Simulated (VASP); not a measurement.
## Mn: single point with PBE

Crystal: Mn.

```xyz
4
Lattice="3.5500 0.0000 0.0000 0.0000 3.5500 0.0000 0.0000 0.0000 3.5500" Properties=species:S:1:pos:R:3 pbc="T T T"
Mn    0.0000    0.0000    0.0000
Mn    1.7750    1.7750    0.0000
Mn    1.7750    0.0000    1.7750
Mn    0.0000    1.7750    1.7750
```

This isn't the form of Mn at room conditions, which is a 58-atom cubic cell.

- Program: VASP 6.6.1
- Task: single point
- Functional: PBE
- Potentials or basis: VASP PAW PBE potentials, release 64 (Mn_pv)
- Cutoff: 500 eV
- k mesh: 4 × 4 × 4
- Occupations: gaussian, width 0.1 eV
- Spin: non-collinear spin, typed start
- Starting moments: [[0.0, 0.0, 2.0], [0.0, 0.0, 2.0], [0.0, 0.0, 2.0], [0.0, 0.0, 2.0]] μB

- Pressure: -8.5 GPa
- Band gap on the k mesh: zero (bands 52 and 53 overlap by 2.26 eV)
- Net moment: 2.20 μB per cell
- Valence electrons inside the program's atomic spheres: Mn 11.91

Levels at points of the mesh, in eV from the Fermi level:
| k point | band 48 | band 49 | band 50 | band 51 | band 52 | band 53 | band 54 | band 55 | band 56 | band 57 |
| --- | --- | --- | --- | --- | --- | --- | --- | --- | --- | --- |
| (0.00, 0.00, 0.00) | 1.02 | 1.21 | 1.21 | 1.21 | 1.80 | 1.80 | 1.80 | 1.80 | 1.80 | 1.80 |
| (0.50, 0.00, 0.00) | -0.08 | -0.01 | -0.01 | 0.05 | 0.05 | 0.05 | 0.05 | 0.38 | 0.38 | 0.38 |
| (0.00, 0.00, 0.50) | -0.08 | -0.01 | -0.01 | 0.05 | 0.05 | 0.05 | 0.05 | 0.38 | 0.38 | 0.38 |
| (0.50, 0.50, 0.00) | -1.47 | -0.54 | -0.54 | -0.54 | -0.54 | 0.27 | 0.27 | 0.27 | 0.27 | 0.37 |
| (0.00, 0.50, 0.50) | -1.47 | -0.54 | -0.54 | -0.54 | -0.54 | 0.27 | 0.27 | 0.27 | 0.27 | 0.37 |
| (0.50, 0.50, 0.50) | -0.83 | 0.43 | 0.43 | 0.43 | 0.43 | 0.52 | 0.52 | 0.52 | 0.52 | 1.41 |

Moments on the atoms (μB; x, y, z):
```
Mn  0.00 0.00 0.54
Mn  0.00 0.00 0.54
Mn  0.00 0.00 0.54
Mn  0.00 0.00 0.54
```

It took 4.9 min on 1 thread of Oxide Virtual Turin-like Processor, on a shared host, peak memory 0.24 GiB.

Caveat: the k points lie up to 0.44 Å⁻¹ apart, too coarse for converged energies and pressures of a metal.
